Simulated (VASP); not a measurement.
# Si3N2 (P-4m2) in VASP: notebook

Runs on Si3N2. Level: PBE. Tasks: relaxation of cell and atoms, single point.

All numbers are computed with VASP 6.6.1; they aren't measurements. Logs are shortened: lines on timing, memory, paths and dates and some standing lists are left out, and cuts for length are marked.

### Step 1. The cell of the first run

The structure is tetragonal, space group P-4m2 (No. 115). The conventional cell has a = 3.550 Å, b = 3.550 Å, c = 5.000 Å, α = 90.00°, β = 90.00°, γ = 90.00°. Si (site symmetry -4m2) has 4 N at 2.17 Å and 2 Si at 2.50 Å within 2.9 Å. Within 2.9 Å of Si (site symmetry -4m2) lie 4 N at 2.17 Å and 6 Si at 2.50 to 2.51 Å. Within 2.9 Å of Si (site symmetry -4m2) lie 4 N at 2.17 Å and 4 Si at 2.51 Å. N (site symmetry 2mm) has 6 Si at 2.17 Å within 2.9 Å.

### Step 2. Relaxation of cell and atoms, PBE (atoms taken out)

Contents of INCAR:

```
  PREC = Accurate
  ENCUT = 600
  EDIFF = 1E-7
  ISMEAR = 0
  SIGMA = 0.2
  LREAL = F
  LASPH = T
  NELM = 120
  ALGO = Normal
  ISIF = 3
  LWAVE = F
  LCHARG = F
  GGA = PE
  IBRION = 2
  NSW = 36
  EDIFFG = -0.08
  GGA_COMPAT = F
  NELMIN = 4
```

Contents of KPOINTS:

```
regular mesh
0
Gamma
  5 5 3
```

Contents of POSCAR:

```
Si3N2
1.0
    3.5500000000      0.0000000000      0.0000000000
    0.0000000000      3.5500000000      0.0000000000
    0.0000000000      0.0000000000      5.0000000000
Si N
3 2
Direct
    0.5000000000      0.5000000000      0.0000000000
    0.5000000000      0.5000000000      0.5000000000
    0.0000000000      0.0000000000      0.5000000000
    0.5000000000      0.0000000000      0.2500000000
    0.0000000000      0.5000000000      0.7500000000
```

Potentials or basis: VASP PAW PBE potentials, release 64 (Si, N).

Run with:

```
> cat potpaw_PBE.64/Si/POTCAR potpaw_PBE.64/N/POTCAR > POTCAR
> mpirun -np 1 vasp_std > vasp.out
```

OUTCAR:

```text
PREC = Accurate
   ENCUT = 600
   EDIFF = 1E-7
   ISMEAR = 0
   LREAL = F
   LASPH = T
   NELM = 120
   ISIF = 3
   GGA = PE
   IBRION = 2
   NSW = 36
   EDIFFG = -0.08
   NELMIN = 4

 ion  position               nearest neighbor table
   1  0.500  0.500  0.000-   4 2.17   5 2.17   4 2.17   5 2.17   2 2.50   2 2.50
   2  0.500  0.500  0.500-   4 2.17   5 2.17   4 2.17   5 2.17   1 2.50   1 2.50   3 2.51   3 2.51
                             3 2.51   3 2.51
   3  0.000  0.000  0.500-   4 2.17   5 2.17   5 2.17   4 2.17   2 2.51   2 2.51   2 2.51   2 2.51

   4  0.500  0.000  0.250-   1 2.17   2 2.17   3 2.17   1 2.17   2 2.17   3 2.17
   5  0.000  0.500  0.750-   1 2.17   2 2.17   3 2.17   3 2.17   1 2.17   2 2.17

  LATTYP: Found a simple tetragonal cell.
 ALAT       =     3.5500000000
 C/A-ratio  =     1.4084507042

  Lattice vectors:

 A1 = (   3.5500000000,   0.0000000000,   0.0000000000)
 A2 = (   0.0000000000,   3.5500000000,   0.0000000000)
 A3 = (   0.0000000000,   0.0000000000,   5.0000000000)

Analysis of symmetry for initial positions (statically):
=====================================================================
 Subroutine PRICEL returns:
 Original cell was already a primitive cell.

 Routine SETGRP: Setting up the symmetry group for a
 simple tetragonal supercell.

 Subroutine GETGRP returns: Found  8 space group operations
 (whereof  8 operations were pure point group operations)
 out of a pool of 16 trial point group operations.

The static configuration has the point symmetry D_2d.

Analysis of symmetry for dynamics (positions and initial velocities):
=====================================================================
 Subroutine PRICEL returns:
 Original cell was already a primitive cell.

 Routine SETGRP: Setting up the symmetry group for a
 simple tetragonal supercell.

 Subroutine GETGRP returns: Found  8 space group operations
 (whereof  8 operations were pure point group operations)
 out of a pool of 16 trial point group operations.

The dynamic configuration has the point symmetry D_2d.

 Subroutine INISYM returns: Found  8 space group operations
 (whereof  8 operations are pure point group operations),
 and found     1 'primitive' translations

----------------------------------------------------------------------------------------
[... 91 lines left out ...]
   NFREE  =      1    steps in history (QN), initial steepest desc. (CG)
   ISIF   =      3    stress and relaxation
   ISYM   =      2    0-nonsym 1-usesym 2-fastsym
   POTIM  = 0.5000    time-step for ionic-motion
   TEBEG  =    0.0;   TEEND  =   0.0 temperature during run
   PSTRESS=    0.0 pullay stress
   NELECT =      22.0000    total number of electrons
   NUPDOWN=      -1.0000    fix difference up-down
   EMIN   =  10.00;   EMAX   =-10.00  energy-range for DOS
   EFERMI =   0.00;   METHOD = LEGACY
   ISMEAR =     0;   SIGMA  =   0.20  broadening in eV -4-tet -1-fermi 0-gaus
   EFERMI_NEDOS =   21; number of points for ismear=-14 and -15
   IALGO  =     38    algorithm
   IMIX   =      4    mixing-type and parameters
     AMIX     =   0.40;   BMIX     =  1.00
     AMIX_MAG =   1.60;   BMIX_MAG =  1.00
  volume/ion in A,a.u.               =      12.60        85.05
  Fermi-wavevector in a.u.,A,eV,Ry     =   1.152763  2.178407 18.080283  1.328863
  Thomas-Fermi vector in A             =   2.289412
   LORBIT       =      0    0 simple, 1 ext, 2 COOP (PROOUT), +10 PAW based schemes
   GGA     = PE    functional components
   LHFCALC =     F    Hartree Fock is set to
   AEXX    =    0.0000 exact exchange contribution
   IVDW    =     0    specifies the selected vdW correction
   LEPSILON=     F    determine dielectric tensor
   LRPA    =     F    only Hartree local field effects (RPA)
 conjugate gradient relaxation of ions
 non-spin polarized calculation
 Gauss-broadening in eV      SIGMA  =   0.20
  energy-cutoff  :      600.00
  volume of cell :       63.01
 maximum number of plane-waves:      2114
   NGX = 15   NGY = 15   NGZ = 19

--------------------------------------- Ionic step        1  -------------------------------------------

 number of electron      22.0000003 magnetization

 Free energy of the ion-electron system (eV)
  ---------------------------------------------------
  ext. energy  EPLUGINS =         0.00000000
  ---------------------------------------------------
  free energy    TOTEN  =       -26.30618701 eV

  energy without entropy =      -26.25185235  energy(sigma->0) =      -26.27901968

------------------------ aborting loop because EDIFF is reached ----------------------------------------

  FORCE on cell =-STRESS in cart. coord.  units (eV):
  Direction    XX          YY          ZZ          XY          YZ          ZX
  --------------------------------------------------------------------------------------
  -------------------------------------------------------------------------------------
  Total        4.1773912      4.1773912      0.9528232      0.0000000      0.0000000      0.0000000
  in kB      106.2157742    106.2157742     24.2268085      0.0000000      0.0000000      0.0000000
  external PRESSURE =      78.8861190 kB  Pullay stress =       0.0000000 kB
[... 98 lines left out ...]
  FREE ENERGIE OF THE ION-ELECTRON SYSTEM (eV)
  ---------------------------------------------------
  free  energy   TOTEN  =       -26.6939078523 eV

  energy  without entropy=      -26.6436493078  energy(sigma->0) =      -26.66877858

[... ionic steps 4 to 20 ...]

--------------------------------------- Ionic step       21  -------------------------------------------

 number of electron      22.0000005 magnetization

------------------------ aborting loop because EDIFF is reached ----------------------------------------
[... 73 lines left out ...]
--------------------------------------- Ionic step       23  -------------------------------------------

 number of electron      21.9999997 magnetization

 Free energy of the ion-electron system (eV)
  ---------------------------------------------------
  ext. energy  EPLUGINS =         0.00000000
  ---------------------------------------------------
  free energy    TOTEN  =       -30.53327489 eV

  energy without entropy =      -30.49842414  energy(sigma->0) =      -30.51584952

 E-fermi :   8.1599     XC(G=0): -10.9644

 val. band max:        8.0275092659   @ k =   0.0000   0.0000   0.3333
 cond. band min:       8.1742214535   @ k =   0.2000   0.0000   0.3333
 fundamental gap:      0.1467121876
 Fermi energy:         8.1598731665

 k-point     1 :       0.0000    0.0000    0.0000
  band No.  band energies     occupation
      1      -9.1009      2.00000
      2      -6.2367      2.00000
      3      -4.8806      2.00000
      4       2.7172      2.00000
      5       3.0637      2.00000
      6       3.0637      2.00000
      7       4.6580      2.00000
      8       6.3757      2.00000
      9       6.3757      2.00000
     10       7.4474      2.00000
     11       7.4474      2.00000
     12       8.4064      0.08135
     13       9.1912      0.00000
     14      10.6557      0.00000
[... 229 lines left out ...]
  FREE ENERGIE OF THE ION-ELECTRON SYSTEM (eV)
  ---------------------------------------------------
  free  energy   TOTEN  =       -30.5332748898 eV

  energy  without entropy=      -30.4984241442  energy(sigma->0) =      -30.51584952

 reached required accuracy - stopping structural energy minimisation
```

OSZICAR:

```text
N       E                     dE             d eps       ncg     rms          rms(c)
DAV:   1     0.883937402474E+02    0.88394E+02   -0.11298E+04   360   0.145E+03
DAV:   2    -0.199499005209E+02   -0.10834E+03   -0.10671E+03   467   0.254E+02
DAV:   3    -0.280622272051E+02   -0.81123E+01   -0.80096E+01   521   0.674E+01
[... 278 lines left out ...]
DAV:   6    -0.305332750913E+02    0.99156E-06   -0.40389E-05   465   0.454E-02    0.105E-02
DAV:   7    -0.305332744492E+02    0.64210E-06   -0.83031E-06   451   0.186E-02    0.624E-03
DAV:   8    -0.305332750514E+02   -0.60222E-06   -0.77231E-07   388   0.696E-03    0.170E-03
DAV:   9    -0.305332748965E+02    0.15495E-06   -0.82975E-08   180   0.241E-03    0.558E-04
DAV:  10    -0.305332748898E+02    0.66277E-08   -0.20229E-08   180   0.124E-03
  23 F= -.30533275E+02 E0= -.30515850E+02  d E =-.694344E-01
```

It took 3 min on 1 thread of Intel Xeon (Emerald Rapids), shared host; peak memory 0.18 GiB.

What came out:

```
Free energy                           : -30.5333 eV
Relaxed volume                        : 12.03 Å³/atom
Relaxed cell                          : a = 3.195 Å, b = 3.195 Å, c = 5.890 Å, α = 90.00°, β = 90.00°, γ = 90.00°
Space group after relaxing (to 0.1 Å) : P-4m2 (No. 115)
Energy gained by relaxing             : 845.4 meV/atom
Ionic steps                           : 23
Pressure after relaxing               : 0.5 GPa
Largest force after relaxing          : 0.042 eV/Å
Band gap on the k mesh                : zero (bands 11 and 12 overlap by 2.41 eV)
```

Forces in eV/Å, atoms in the order of the input:
```
Si   0.000  0.000  0.000
Si   0.000  0.000  0.000
Si   0.000  0.000  0.000
N    0.000  0.000  0.042
N    0.000  0.000 -0.042
```

Stress tensor (GPa, compression positive):
```
 0.90  0.00  0.00
 0.00  0.90  0.00
 0.00  0.00 -0.39
```

The path:
```csv
step,energy change (eV),largest force (eV/Å),pressure (GPa),volume (Å³)
1,0.0000,1.5061,7.89,63.01
2,-0.3614,1.4292,-1.84,68.82
3,-0.3877,1.3072,-4.43,70.73
4,-0.7141,1.6404,-6.42,69.69
5,-1.6967,1.2082,-10.55,66.60
6,-1.2766,0.1985,3.51,60.49
7,-1.7074,0.1455,-4.98,63.21
8,-1.8289,0.4411,-8.69,64.90
9,-1.9402,0.2355,-7.91,64.17
10,-2.1529,0.2529,-4.24,62.07
11,-2.1745,0.6965,9.13,57.98
12,-2.2408,0.3884,0.82,60.19
13,-2.3632,0.4447,0.33,60.36
14,-2.6800,0.7094,-0.51,60.83
15,-3.1406,1.2129,-0.44,61.54
16,-3.5962,2.2353,4.98,62.11
17,-3.8573,1.5755,-2.24,64.30
18,-3.9312,1.0419,-6.41,65.80
19,-3.9355,0.8882,-7.42,66.20
20,-4.0958,0.4872,-5.61,64.26
21,-4.1577,0.0624,-3.22,62.39
22,-4.2171,0.0142,-0.93,60.93
23,-4.2271,0.0421,0.47,60.14
```

Final structure:
```yaml
crystal:
  lattice:
    - [3.19544, 0.00000, 0.00000]
    - [0.00000, 3.19544, 0.00000]
    - [0.00000, 0.00000, 5.88990]
  atoms:
    - { symbol: Si, position: [0.50000, 0.50000, 0.00000] }
    - { symbol: Si, position: [0.50000, 0.50000, 0.50000] }
    - { symbol: Si, position: [0.00000, 0.00000, 0.50000] }
    - { symbol: N, position: [0.50000, 0.00000, 0.14909] }
    - { symbol: N, position: [0.00000, 0.50000, 0.85091] }
```

Levels at points of the mesh, in eV from the Fermi level:
| k point | band 9 | band 10 | band 11 | band 12 | band 13 | band 14 |
| --- | --- | --- | --- | --- | --- | --- |
| (0.00, 0.00, 0.00) | -1.78 | -0.71 | -0.71 | 0.25 | 1.03 | 2.50 |

Caveat: the k points lie up to 0.39 Å⁻¹ apart in the final cell, too coarse for converged energies and pressures of a metal; the cell differs from its parent crystal (atoms taken out); a cell axis changed by over 15 % at a fixed basis, so the end point is rough; the relaxation stopped at a loose force limit of 0.08 eV/Å, so its end isn't a converged minimum.

### Step 3. Single point, PBE (atoms taken out)

Contents of INCAR:

```
SYSTEM = Si3N2
ALGO = Normal
EDIFF = 1E-6
ENCUT = 600
GGA = PE
GGA_COMPAT = .False.
ISIF = 2
ISMEAR = 0
LASPH = .True.
LCHARG = .False.
LREAL = .False.
LWAVE = .False.
NBANDS = 19
NELM = 120
PREC = Accurate
SIGMA = 0.2
```

Contents of KPOINTS:

```
k-points
0
Gamma
  5 5 3
  0 0 0
```

Contents of POSCAR:

```
Si3N2
1.0
    3.2026650102      0.0000000000      0.0000000000
    0.0000000000      3.2026650102      0.0000000000
    0.0000000000      0.0000000000      5.8842397449
Si N
3 2
Direct
    0.5000000000      0.5000000000      0.0000000000
    0.5000000000      0.5000000000      0.5000000000
    0.0000000000      0.0000000000      0.5000000000
    0.5000000000      0.0000000000      0.1488786190
    0.0000000000      0.5000000000      0.8511213810
```

Potentials or basis: VASP PAW PBE potentials, release 64 (Si, N).

Run with:

```
> cat potpaw_PBE.64/Si/POTCAR potpaw_PBE.64/N/POTCAR > POTCAR
> mpirun -np 1 vasp_std > vasp.out
```

Run time: 10 s. Hardware: 1 thread of Intel Xeon 8481C, shared host; peak memory 0.18 GiB.

Results (log left out):

```
Free energy            : -30.5313 eV
Pressure               : -0.2 GPa
Largest force          : 0.016 eV/Å
Band gap on the k mesh : zero (bands 11 and 12 overlap by 2.39 eV)
```

Forces in eV/Å, atoms in the order of the input:
```
Si   0.000  0.000  0.000
Si   0.000  0.000  0.000
Si   0.000  0.000  0.000
N    0.000  0.000  0.016
N    0.000  0.000 -0.016
```

Stress tensor (GPa, compression positive):
```
-0.21  0.00  0.00
 0.00 -0.21  0.00
 0.00  0.00 -0.11
```

Levels at points of the mesh, in eV from the Fermi level:
```
           k point  band 9  band 10  band 11  band 12  band 13  band 14
(0.00, 0.00, 0.00)   -1.78    -0.71    -0.71     0.26     0.98     2.52
```

Caveat: the k points lie up to 0.39 Å⁻¹ apart, too coarse for converged energies and pressures of a metal; the cell differs from its parent crystal (atoms taken out).

The gap in the log of VASP goes by the Fermi energy; the results here count the filled bands.